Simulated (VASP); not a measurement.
# Ni (Fm-3m) in VASP: further runs

The runs below take Ni through single point, with r2SCAN.

All numbers are computed with VASP 6.6.1; they aren't measurements. Logs are shortened: lines on timing, memory, paths and dates and some standing lists are left out, and cuts for length are marked.

## 1. The cell of the first run

The structure is cubic, space group Fm-3m (No. 225). Conventional cell: a = 3.476 Å, b = 3.476 Å, c = 3.476 Å, α = 90.00°, β = 90.00°, γ = 90.00°. Ni (site symmetry m-3m) has 12 Ni at 2.46 Å within 3.2 Å.

## 2. Single point, r2SCAN, collinear spin, ferromagnetic start

POSCAR

```
Ni
1.0
    0.0000000000      1.7380692641      1.7380692641
    1.7380692641      0.0000000000      1.7380692641
    1.7380692641      1.7380692641      0.0000000000
Ni
1
Direct
    0.0000000000      0.0000000000      0.0000000000
```

INCAR.step1

```
PREC = Accurate
ENCUT = 520
ISMEAR = -1
SIGMA = 0.05
LREAL = False
LASPH = True
NELM = 150
ISPIN = 2
MAGMOM = 0.807
LMAXMIX = 4
NBANDS = 15
GGA = PE
ALGO = Normal
EDIFF = 1E-4
LWAVE = True
LCHARG = False
```

INCAR.step2

```
PREC = Accurate
ENCUT = 520
EDIFF = 1E-7
ISMEAR = -1
SIGMA = 0.05
LREAL = False
LASPH = True
NELM = 150
ALGO = Normal
ISIF = 2
LWAVE = False
LCHARG = False
ISPIN = 2
MAGMOM = 0.807
LORBIT = 11
LMAXMIX = 4
METAGGA = R2SCAN
LMIXTAU = True
NBANDS = 15
ISTART = 1
```

KPOINTS

```
Automatic mesh
0
Gamma
  16 16 16
```

Potentials or basis: VASP PAW PBE potentials, release 64 (Ni).

The run is started by

```
$ cat potpaw_PBE.64/Ni/POTCAR > POTCAR
$ cp INCAR.step1 INCAR
$ mpirun -np 1 vasp_std > vasp.out
$ cp INCAR.step2 INCAR
$ mpirun -np 1 vasp_std > vasp.out
```

OUTCAR:

```text
PREC = Accurate
   ENCUT = 520
   EDIFF = 1E-7
   ISMEAR = -1
   LREAL = False
   LASPH = True
   NELM = 150
   ISIF = 2
   ISPIN = 2
   LORBIT = 11
   METAGGA = R2SCAN
   ISTART = 1

 ion  position               nearest neighbor table
   1  0.000  0.000  0.000-

  LATTYP: Found a face centered cubic cell.
 ALAT       =     3.4761385282

  Lattice vectors:

 A1 = (   0.0000000000,   1.7380692641,   1.7380692641)
 A2 = (   1.7380692641,   0.0000000000,   1.7380692641)
 A3 = (   1.7380692641,   1.7380692641,   0.0000000000)

Analysis of symmetry for initial positions (statically):
=====================================================================
 Subroutine PRICEL returns:
 Original cell was already a primitive cell.

 Routine SETGRP: Setting up the symmetry group for a
 face centered cubic supercell.

 Subroutine GETGRP returns: Found 48 space group operations
 (whereof 48 operations were pure point group operations)
 out of a pool of 48 trial point group operations.

The static configuration has the point symmetry O_h .

Analysis of symmetry for dynamics (positions and initial velocities):
=====================================================================
 Subroutine PRICEL returns:
 Original cell was already a primitive cell.

 Routine SETGRP: Setting up the symmetry group for a
 face centered cubic supercell.

 Subroutine GETGRP returns: Found 48 space group operations
 (whereof 48 operations were pure point group operations)
 out of a pool of 48 trial point group operations.

The dynamic configuration has the point symmetry O_h .

Analysis of structural, dynamic, and magnetic symmetry:
=====================================================================
 Subroutine PRICEL returns:
 Original cell was already a primitive cell.

 Routine SETGRP: Setting up the symmetry group for a
 face centered cubic supercell.

 Subroutine GETGRP returns: Found 48 space group operations
 (whereof 48 operations were pure point group operations)
 out of a pool of 48 trial point group operations.

The overall configuration has the point symmetry O_h .

 Subroutine INISYM returns: Found 48 space group operations
 (whereof 48 operations are pure point group operations),
 and found     1 'primitive' translations

----------------------------------------------------------------------------------------

                                     Primitive cell

  volume of cell :      10.5010

  direct lattice vectors                    reciprocal lattice vectors
     0.000000000  1.738069264  1.738069264    -0.287675532  0.287675532  0.287675532
     1.738069264  0.000000000  1.738069264     0.287675532 -0.287675532  0.287675532
     1.738069264  1.738069264  0.000000000     0.287675532  0.287675532 -0.287675532

  length of vectors
     2.458001126  2.458001126  2.458001126     0.498268637  0.498268637  0.498268637

  position of ions in fractional coordinates (direct lattice)
     0.000000000  0.000000000  0.000000000

  ion indices of the primitive-cell ions
   primitive index   ion index
                 1           1

----------------------------------------------------------------------------------------

 KPOINTS: Automatic mesh

Automatic generation of k-mesh.
 Grid dimensions read from file:
 generate k-points for:   16   16   16

 Generating k-lattice:

  Cartesian coordinates                     Fractional coordinates (reciprocal lattice)
    -0.017979721  0.017979721  0.017979721     0.062500000  0.000000000  0.000000000
     0.017979721 -0.017979721  0.017979721     0.000000000  0.062500000  0.000000000
     0.017979721  0.017979721 -0.017979721     0.000000000  0.000000000  0.062500000

  Length of vectors
     0.031141790  0.031141790  0.031141790

  Shift w.r.t. Gamma in fractional coordinates (k-lattice)
     0.000000000  0.000000000  0.000000000

 Subroutine IBZKPT returns following result:
 ===========================================

 Found    145 irreducible k-points:

 Following reciprocal coordinates:
            Coordinates               Weight
  0.000000  0.000000  0.000000      1.000000
  0.062500  0.000000  0.000000      8.000000
  0.125000  0.000000  0.000000      8.000000
  0.187500  0.000000  0.000000      8.000000
  0.250000  0.000000  0.000000      8.000000
  0.312500  0.000000  0.000000      8.000000
[... 16 lines left out ...]
 -0.125000  0.062500  0.000000     24.000000
 -0.062500  0.062500  0.000000     12.000000
 [... further k-points ...]
   k-points           NKPTS =    145   k-points in BZ     NKDIM =    145   number of bands    NBANDS=     15
   number of dos      NEDOS =    301   number of ions     NIONS =      1
   total plane-waves  NPLWV =   5832
   dimension x,y,z NGX =    18 NGY =   18 NGZ =   18
   dimension x,y,z NGXF=    36 NGYF=   36 NGZF=   36
   ions per type =               1
   NGX,Y,Z   is equivalent  to a cutoff of  12.17, 12.17, 12.17 a.u.
   NGXF,Y,Z  is equivalent  to a cutoff of  24.35, 24.35, 24.35 a.u.
 SYSTEM =  unknown system
   PREC   = accura    normal or accurate (medium, high low for compatibility)
   ISTART =      1    job   : 0-new  1-cont  2-samecut
   ICHARG =      0    charge: 1-file 2-atom 10-const
   ISPIN  =      2    spin polarized calculation?
   LNONCOLLINEAR =      F non collinear calculations
   LSORBIT =      F    spin-orbit coupling
   LASPH  =      T    aspherical Exc in radial PAW
   ENCUT  =  520.0 eV  38.22 Ry    6.18 a.u.   4.57  4.57  4.57*2*pi/ulx,y,z
   NELM   =    150;   NELMIN=  2; NELMDL=  0     # of ELM steps
   EDIFF  = 0.1E-06   stopping-criterion for ELM
   LREAL  =      F    real-space projection
   EDIFFG = 0.1E-05   stopping-criterion for IOM
   NSW    =      0    number of steps for IOM
   IBRION =     -1    ionic relax: 0-MD 1-quasi-New 2-CG
   NFREE  =      0    steps in history (QN), initial steepest desc. (CG)
   ISIF   =      2    stress and relaxation
   ISYM   =      2    0-nonsym 1-usesym 2-fastsym
   POTIM  = 0.5000    time-step for ionic-motion
   TEBEG  =    0.0;   TEEND  =   0.0 temperature during run
   PSTRESS=    0.0 pullay stress
   NELECT =      10.0000    total number of electrons
   NUPDOWN=      -1.0000    fix difference up-down
   EMIN   =  10.00;   EMAX   =-10.00  energy-range for DOS
   EFERMI =   0.00;   METHOD = LEGACY
   ISMEAR =    -1;   SIGMA  =   0.05  broadening in eV -4-tet -1-fermi 0-gaus
   EFERMI_NEDOS =   21; number of points for ismear=-14 and -15
   IALGO  =     38    algorithm
   IMIX   =      4    mixing-type and parameters
     AMIX     =   0.40;   BMIX     =  1.00
     AMIX_MAG =   1.60;   BMIX_MAG =  1.00
  volume/ion in A,a.u.               =      10.50        70.86
  Fermi-wavevector in a.u.,A,eV,Ry     =   1.610637  3.043663 35.295588  2.594153
  Thomas-Fermi vector in A             =   2.706156
   LORBIT       =     11    0 simple, 1 ext, 2 COOP (PROOUT), +10 PAW based schemes
   METAGGA = R2SCAN    functional components
   LHFCALC =     F    Hartree Fock is set to
   AEXX    =    0.0000 exact exchange contribution
   IVDW    =     0    specifies the selected vdW correction
   LEPSILON=     F    determine dielectric tensor
   LRPA    =     F    only Hartree local field effects (RPA)
 spin polarized calculation
  energy-cutoff  :      520.00
  volume of cell :       10.50
 maximum number of plane-waves:       295
   NGX =  9   NGY =  9   NGZ =  9

 number of electron       9.9999999 magnetization       0.7417670

 Free energy of the ion-electron system (eV)
  ---------------------------------------------------
  ext. energy  EPLUGINS =         0.00000000
  ---------------------------------------------------
  free energy    TOTEN  =       -11.94822004 eV

  energy without entropy =      -11.93816158  energy(sigma->0) =      -11.94319081

 E-fermi :   9.8413     XC(G=0): -14.6309

 val. band max:        9.8376827300   @ k =   0.3750   0.1875   0.0000
 cond. band min:       9.8436186971   @ k =   0.3750   0.2500   0.0000
 fundamental gap:      0.0059359671
 Fermi energy:         9.8413134852

 spin component 1

 k-point     1 :       0.0000    0.0000    0.0000
  band No.  band energies     occupation
      1       0.1647      1.00000
      2       6.7794      1.00000
      3       6.7794      1.00000
      4       6.7795      1.00000
      5       8.1287      1.00000
      6       8.1287      1.00000
      7      34.6831      0.00000
      8      39.1134      0.00000
      9      39.1134      0.00000
     10      39.1138      0.00000
     11      41.8542      0.00000
     12      41.8542      0.00000
     13      41.8543      0.00000
     14      45.2148      0.00000
     15      51.8046      0.00000

 k-point     2 :       0.0625    0.0000    0.0000
  band No.  band energies     occupation
      1       0.3273      1.00000
      2       6.7385      1.00000
      3       6.8155      1.00000
      4       6.8155      1.00000
      5       8.1133      1.00000
      6       8.1133      1.00000
      7      34.1462      0.00000
      8      37.1388      0.00000
      9      38.6859      0.00000
     10      38.6863      0.00000
     11      42.4614      0.00000
     12      42.4614      0.00000
     13      43.0552      0.00000
     14      46.6035      0.00000
     15      50.5188      0.00000
[... 365 lines left out ...]
      3       6.9751      1.00000
      4       6.9874      1.00000
      5       7.9620      1.00000
      6       8.1769      1.00000
      7      30.6915      0.00000
      8      33.6636      0.00000
      9      37.6162      0.00000
     10      39.7217      0.00000
     11      41.6232      0.00000
     12      42.6909      0.00000
     13      45.8925      0.00000
     14      46.9587      0.00000
     15      49.2555      0.00000

 k-point    24 :      -0.0625    0.0625    0.0000
  band No.  band energies     occupation
      1       0.5950      1.00000
      2       6.6633      1.00000
      3       6.8668      1.00000
      4       6.8885      1.00000
      5       8.0403      1.00000
      6       8.1433      1.00000
      7      33.2689      0.00000
      8      35.2301      0.00000
      9      37.6873      0.00000
     10      39.7009      0.00000
     11      42.0354      0.00000
     12      42.2376      0.00000
     13      45.3618      0.00000
     14      47.9406      0.00000
     15      48.3172      0.00000

 [... further k-points ...]

 spin component 2

 k-point     1 :       0.0000    0.0000    0.0000
  band No.  band energies     occupation
      1      -0.0899      1.00000
      2       8.1337      1.00000
      3       8.1337      1.00000
      4       8.1337      1.00000
      5       8.9059      1.00000
      6       8.9059      1.00000
      7      34.4211      0.00000
      8      39.2285      0.00000
      9      39.2286      0.00000
     10      39.2286      0.00000
     11      42.1631      0.00000
     12      42.1632      0.00000
     13      42.1632      0.00000
     14      45.3013      0.00000
     15      52.7405      0.00000

 k-point     2 :       0.0625    0.0000    0.0000
  band No.  band energies     occupation
      1       0.0741      1.00000
      2       8.0813      1.00000
      3       8.1719      1.00000
      4       8.1719      1.00000
      5       8.8899      1.00000
      6       8.8899      1.00000
      7      33.9666      0.00000
      8      37.2416      0.00000
      9      38.8387      0.00000
     10      38.8388      0.00000
     11      42.7292      0.00000
     12      42.7293      0.00000
     13      43.2611      0.00000
     14      46.7446      0.00000
     15      51.0420      0.00000
[... 365 lines left out ...]
      3       8.2849      1.00000
      4       8.3297      1.00000
      5       8.7437      1.00000
      6       9.0206      1.00000
      7      30.7953      0.00000
      8      33.7634      0.00000
      9      37.6472      0.00000
     10      39.8785      0.00000
     11      41.7760      0.00000
     12      42.9335      0.00000
     13      46.3601      0.00000
     14      47.1467      0.00000
     15      49.9444      0.00000

 k-point    24 :      -0.0625    0.0625    0.0000
  band No.  band energies     occupation
      1       0.3445      1.00000
      2       7.9886      1.00000
      3       8.2300      1.00000
      4       8.2368      1.00000
      5       8.8097      1.00000
      6       8.9319      1.00000
      7      33.1885      0.00000
      8      35.3892      0.00000
      9      37.7595      0.00000
     10      39.8137      0.00000
     11      42.3406      0.00000
     12      42.4275      0.00000
     13      45.5657      0.00000
     14      48.4170      0.00000
     15      48.5139      0.00000

 [... further k-points ...]
[... 5 lines left out ...]
  --------------------------------------------------------------------------------------
  -------------------------------------------------------------------------------------
  Total        0.0630595      0.0630595      0.0630595      0.0000000      0.0000000      0.0000000
  in kB        9.6212202      9.6212202      9.6212202      0.0000000      0.0000000      0.0000000
  external PRESSURE =       9.6212202 kB  Pullay stress =       0.0000000 kB

 VOLUME and BASIS-vectors are now :
 -----------------------------------------------------------------------------
  energy-cutoff  :      520.00
  volume of cell :       10.50
      direct lattice vectors                 reciprocal lattice vectors
     0.000000000  1.738069264  1.738069264    -0.287675532  0.287675532  0.287675532
     1.738069264  0.000000000  1.738069264     0.287675532 -0.287675532  0.287675532
     1.738069264  1.738069264  0.000000000     0.287675532  0.287675532 -0.287675532

 POSITION                                       TOTAL-FORCE (eV/Angst)
 -----------------------------------------------------------------------------------
      0.00000      0.00000      0.00000         0.000000      0.000000      0.000000
 -----------------------------------------------------------------------------------
    total drift:                                0.000000     -0.000000     -0.000000

  FREE ENERGIE OF THE ION-ELECTRON SYSTEM (eV)
  ---------------------------------------------------
  free  energy   TOTEN  =       -11.9482200394 eV

  energy  without entropy=      -11.9381615774  energy(sigma->0) =      -11.94319081

 total charge

# of ion       s       p       d       tot
------------------------------------------
    1        0.531   0.552   8.328   9.411

 magnetization (x)

# of ion       s       p       d       tot
------------------------------------------
    1       -0.009  -0.044   0.813   0.760
```

It took 3.2 min on 1 thread of Intel Xeon Platinum 8259CL at 2.50GHz (Skylake/Cascade Lake), shared host; peak memory 0.15 GiB.

Results:

| Item | Value |
| --- | --- |
| Free energy | -11.9482 eV |
| Pressure | 1.0 GPa |
| Net moment | 0.74 μB per cell |
| Site moments | Ni +0.76 μB |
| Valence electrons inside the program's atomic spheres | Ni 9.41 |

Levels at points of the mesh, in eV from the Fermi level:
Spin up:
```
           k point  band 2  band 3  band 4  band 5  band 6  band 7  band 8  band 9
(0.00, 0.00, 0.00)   -3.06   -3.06   -3.06   -1.71   -1.71   24.84   29.27   29.27
(0.50, 0.00, 0.00)   -2.99   -2.99   -1.08   -1.08   -0.49    5.88   23.26   26.26
(0.50, 0.50, 0.00)   -4.93   -1.00   -1.00   -0.96    2.50    9.65   15.74   15.74
```
Spin down:
| k point | band 1 | band 2 | band 3 | band 4 | band 5 | band 6 | band 7 | band 8 | band 9 |
| --- | --- | --- | --- | --- | --- | --- | --- | --- | --- |
| (0.00, 0.00, 0.00) | -9.93 | -1.71 | -1.71 | -1.71 | -0.94 | -0.94 | 24.58 | 29.39 | 29.39 |
| (0.50, 0.00, 0.00) | -4.82 | -2.05 | -2.05 | -0.71 | 0.19 | 0.19 | 6.59 | 23.15 | 26.55 |
| (0.50, 0.50, 0.00) | -4.88 | -3.88 | -0.15 | 0.57 | 0.57 | 2.24 | 10.01 | 15.80 | 15.80 |

Caveat: the PAW data sets were made with another functional, which shifts forces and pressure a little.

## 3. Single point, r2SCAN

This run uses another cell than the first one, of 10.41 Å³/atom, 0.991 times its volume.

POSCAR

```
Ni
1.0
    0.0000000000      1.7330608651      1.7330608651
    1.7330608651      0.0000000000      1.7330608651
    1.7330608651      1.7330608651      0.0000000000
Ni
1
Direct
    0.0000000000      0.0000000000      0.0000000000
```

INCAR.step1

```
SYSTEM = Ni
PREC = Accurate
ENCUT = 520
ISMEAR = -1
SIGMA = 0.1
LREAL = .False.
LASPH = .True.
NELM = 60
NBANDS = 11
GGA = PE
ALGO = Normal
EDIFF = 1E-4
LWAVE = .True.
LCHARG = .False.
```

INCAR.step2

```
SYSTEM = Ni
PREC = Accurate
ENCUT = 520
EDIFF = 1E-6
ISMEAR = -1
SIGMA = 0.1
LREAL = .False.
LASPH = .True.
NELM = 60
ALGO = Normal
ISIF = 2
LWAVE = .False.
LCHARG = .False.
METAGGA = R2SCAN
LMIXTAU = .True.
NBANDS = 11
ISTART = 1
```

KPOINTS

```
regular mesh
0
Gamma
  2 2 2
  0 0 0
```

Potentials or basis: VASP PAW PBE potentials, release 64 (Ni).

The run is started by

```
$ cat potpaw_PBE.64/Ni/POTCAR > POTCAR
$ cp INCAR.step1 INCAR
$ mpirun -np 1 vasp_std > vasp.out
$ cp INCAR.step2 INCAR
$ mpirun -np 1 vasp_std > vasp.out
```

Run time: 5.4 s. Hardware: 1 thread of Intel Xeon 6975P-C (Granite Rapids), shared host; peak memory 0.12 GiB.

It converged, with:

```yaml
Free_energy: -9.2295 eV
Pressure: 38.8 GPa
Band_gap_on_the_k_mesh: zero (band 5 reaches 9.66 eV, above the bottom of band 6 at 8.51 eV)
```

Levels at points of the mesh, in eV from the Fermi level:
| k point | band 3 | band 4 | band 5 | band 6 | band 7 | band 8 | band 9 | band 10 |
| --- | --- | --- | --- | --- | --- | --- | --- | --- |
| (0.00, 0.00, 0.00) | -2.12 | -2.12 | -1.10 | -1.10 | 25.22 | 29.77 | 29.77 | 29.77 |
| (0.50, 0.00, 0.00) | -2.27 | -0.27 | -0.21 | -0.21 | 6.62 | 23.64 | 26.92 | 26.92 |
| (0.50, 0.50, 0.00) | -0.33 | 0.05 | 0.05 | 2.82 | 10.17 | 16.20 | 16.20 | 21.11 |

Caveat: the k points lie up to 1.57 Å⁻¹ apart; the PAW data sets were made with another functional, which shifts forces and pressure a little; the run has no spin polarisation.

## 4. Single point, r2SCAN

This run uses another cell than the first one, of 10.41 Å³/atom, 0.991 times its volume.

POSCAR is that of step 3.

INCAR.step1

```
SYSTEM = Ni
  ALGO = Normal
  EDIFF = 1E-4
  ENCUT = 520
  GGA = PE
  ISMEAR = -1
  LASPH = .TRUE.
  LCHARG = .FALSE.
  LREAL = .FALSE.
  LWAVE = .TRUE.
  NBANDS = 11
  NELM = 100
  PREC = Accurate
  SIGMA = 0.1
```

INCAR.step2

```
SYSTEM = Ni
  ALGO = Normal
  EDIFF = 1E-6
  ENCUT = 520
  ISIF = 2
  ISMEAR = -1
  ISTART = 1
  LASPH = .TRUE.
  LCHARG = .TRUE.
  LELF = .TRUE.
  LMIXTAU = .TRUE.
  LREAL = .FALSE.
  LVHAR = .TRUE.
  LWAVE = .FALSE.
  METAGGA = R2SCAN
  NBANDS = 11
  NELM = 100
  PREC = Accurate
  SIGMA = 0.1
```

KPOINTS

```
k-points
0
G
  4 4 4
  0 0 0
```

The run is started by

```
$ cat potpaw_PBE.64/Ni/POTCAR > POTCAR
$ cp INCAR.step1 INCAR
$ mpirun -np 1 vasp_std > vasp.out
$ cp INCAR.step2 INCAR
$ mpirun -np 1 vasp_std > vasp.out
```

It took 5.5 s on 1 thread of Intel Xeon 6975P-C (Granite Rapids), shared host; peak memory 0.11 GiB.

The run converged. Its results:

| Property | Result |
| --- | --- |
| Free energy | -11.9431 eV |
| Pressure | -2.2 GPa |
| Band gap on the k mesh | zero (band 5 reaches 9.74 eV, above the bottom of band 6 at 8.66 eV) |

Levels at points of the mesh, in eV from the Fermi level:
```tsv
k point	band 2	band 3	band 4	band 5	band 6	band 7	band 8	band 9
(0.00, 0.00, 0.00)	-2.09	-2.09	-2.09	-0.99	-0.99	25.13	29.80	29.80
(0.50, 0.00, 0.00)	-2.19	-2.19	-0.28	-0.13	-0.13	6.62	23.59	26.88
(0.50, 0.50, 0.00)	-4.12	-0.21	0.10	0.10	2.73	10.22	16.19	16.19
```

Caveat: the k points lie up to 0.78 Å⁻¹ apart; the PAW data sets were made with another functional, which shifts forces and pressure a little; the run has no spin polarisation. Spin polarisation is off, so any magnetic state and its effect on volume and gap are missing.

## 5. Summary

```csv
spin,cell,k mesh,smearing,gap on the mesh (eV),pressure (GPa)
"collinear, ferromagnetic start","a = 2.458 Å, angles 60.0°, 1 atom",16 × 16 × 16,fermi-dirac 0.05 eV,none,1.0
off,"a = 2.451 Å, angles 60.0°, 1 atom",2 × 2 × 2,fermi-dirac 0.1 eV,none,38.8
off,"a = 2.451 Å, angles 60.0°, 1 atom",4 × 4 × 4,fermi-dirac 0.1 eV,none,-2.2
```

Alike in all rows: task single point; level r2SCAN; potentials or basis VASP PAW PBE potentials, release 64 (Ni); cutoff (eV) 520.

Caveats: some runs use coarse meshes; the PAW data sets were made with another functional, which shifts forces and pressure a little.

Total energies depend on the potentials used, so only differences within one code and one set of settings carry meaning.
